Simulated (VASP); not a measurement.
The system is Pr2SbSe2.

```
Pr Sb Se
1.0
     4.46564    0.00000    0.00000
    -2.23282    3.86735    0.00000
     0.00000    0.00000    7.41198
Pr Sb Se
2 1 2
Direct
  0.33333 0.66667 0.24900
  0.66667 0.33333 0.75100
  0.00000 0.00000 0.00000
  0.66667 0.33333 0.39100
  0.33333 0.66667 0.60900
```

The cell was built from a structure type or drawn by symmetry, and may not be a known phase.

| Property | Result |
| --- | --- |
| Program | VASP 6.6.1 |
| Task | relaxation of cell and atoms |
| Functional | PBE |
| Potentials or basis | VASP PAW PBE potentials, release 64 (Pr, Sb, Se) |
| Cutoff | 600 eV |
| k mesh | 6 × 6 × 4 |
| Occupations | gaussian, width 0.1 eV |
| Spin | no spin polarisation |

At the start: pressure 10.9 GPa; volume 25.60 Å³/atom.

Question: How do energy, volume and symmetry change on relaxing?

Answer: Over 15 steps the energy falls by 192.1 meV/atom and the volume is 29.41 Å³/atom (+14.9 %); space group P-3m1 (No. 164, to 0.1 Å) before and after.

Step by step:
| step | energy change (eV) | largest force (eV/Å) | pressure (GPa) | volume (Å³) |
| --- | --- | --- | --- | --- |
| 1 | 0.0000 | 2.0134 | 10.95 | 128.01 |
| 2 | -0.5941 | 0.6291 | -4.80 | 163.14 |
| 3 | -0.8111 | 0.8019 | -0.83 | 149.01 |
| 4 | -0.8139 | 0.8117 | -0.57 | 148.57 |
| 5 | -0.8692 | 0.5802 | -0.01 | 147.02 |
| 6 | -0.9048 | 0.2690 | 0.93 | 144.95 |
| 7 | -0.9066 | 0.1796 | 1.21 | 144.36 |
| 8 | -0.9379 | 0.0599 | 0.03 | 147.49 |
| 9 | -0.9410 | 0.0123 | -0.44 | 148.87 |
| 10 | -0.9514 | 0.0323 | -0.25 | 148.08 |
| 11 | -0.9581 | 0.0564 | 0.05 | 147.02 |
| 12 | -0.9588 | 0.0642 | 0.17 | 146.61 |
| 13 | -0.9598 | 0.0623 | -0.17 | 147.36 |
| 14 | -0.9598 | 0.0633 | -0.08 | 147.27 |
| 15 | -0.9604 | 0.0306 | 0.03 | 147.04 |

Final structure:
```yaml
crystal:
  lattice:
    - [4.72795, 0.00000, 0.00000]
    - [-2.36397, 4.09452, 0.00000]
    - [0.00000, 0.00000, 7.59554]
  atoms:
    - { symbol: Pr, position: [0.33333, 0.66667, 0.24284] }
    - { symbol: Pr, position: [0.66667, 0.33333, 0.75716] }
    - { symbol: Sb, position: [0.00000, 0.00000, 0.00000] }
    - { symbol: Se, position: [0.66667, 0.33333, 0.35817] }
    - { symbol: Se, position: [0.33333, 0.66667, 0.64183] }
```

Caveat: the run has no spin polarisation; semilocal functionals describe open f shells poorly, which spoils levels, moments and volumes.

Run time: the PBE cell relaxation behind this (5 atoms in its input) took 42 min of wall time on one MPI rank of Intel Xeon 6975P-C (Granite Rapids). Command: `mpirun -np 1 vasp_std > vasp.out`. The host was shared with other jobs, which can slow a run.
